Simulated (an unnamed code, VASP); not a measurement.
One calculation of Al3Cu, two programs

```
Al Cu
1.0
     2.75565    0.00686    0.01214
     0.00686    2.82830    0.00470
     0.03283    0.01272    7.58822
Al Cu
3 1
Direct
  0.97711 0.97777 0.49685
  0.48303 0.48989 0.23826
  0.47609 0.53850 0.76707
  0.00950 0.01290 0.00658
```

Change from the starting cell: kmesh displaced: [6, 6, 2] Gamma-centred.

Alike in both runs: task single point; functional r2SCAN; k mesh 6 × 6 × 2; occupations gaussian, width 0.1 eV; no spin polarisation.

```csv
,VASP,unnamed code
version,VASP 6.6.1,unnamed code
potentials or method,"VASP PAW PBE potentials, release 64 (Al, Cu), cutoff 520 eV","scalar-relativistic, plane waves, PAW"
valence electrons in the cell,20,28
```

```csv
,VASP,unnamed code,unnamed code less VASP
gap on the k mesh at the Fermi level (eV),none,none,-
pressure (GPa),-1.9,-1.7,+0.16
"traceless stress, the component that is largest in VASP (GPa)",-1.92,-1.95,-0.039
rms of the force components (eV/Å),0.309,0.318,+0.0085
```

VASP's potentials were made for PBE, not for r2SCAN. Atom by atom the forces differ by 0.009 eV/Å (rms over components). A gap of «none» marks a metal or a gap that the smearing closes. VASP's potentials hold 20 valence electrons a cell and the unnamed code's 28, so a difference there can come from the potentials and not from the codes.

The k mesh is coarse, so the values compare programs but aren't converged.

How long it took:

|  | VASP | unnamed code |
| --- | --- | --- |
| wall time | not given | 23 s |
| run on | 1 core | 1 thread |
| processor | Intel Xeon 8259CL | AMD EPYC (Zen 3) |
| launch command | `mpirun -np 1 vasp_std > vasp.out` | `dft run input.yaml --threads 1 --pin off --max-ram 2560MiB --backend cpu --events-out ev --progress --plain --runs-dir out` |

Each time is that of a single run on a shared host, so it is rough. A run may also have computed things that aren't shown. The unnamed code was a development build. These times show the scale of the cost.
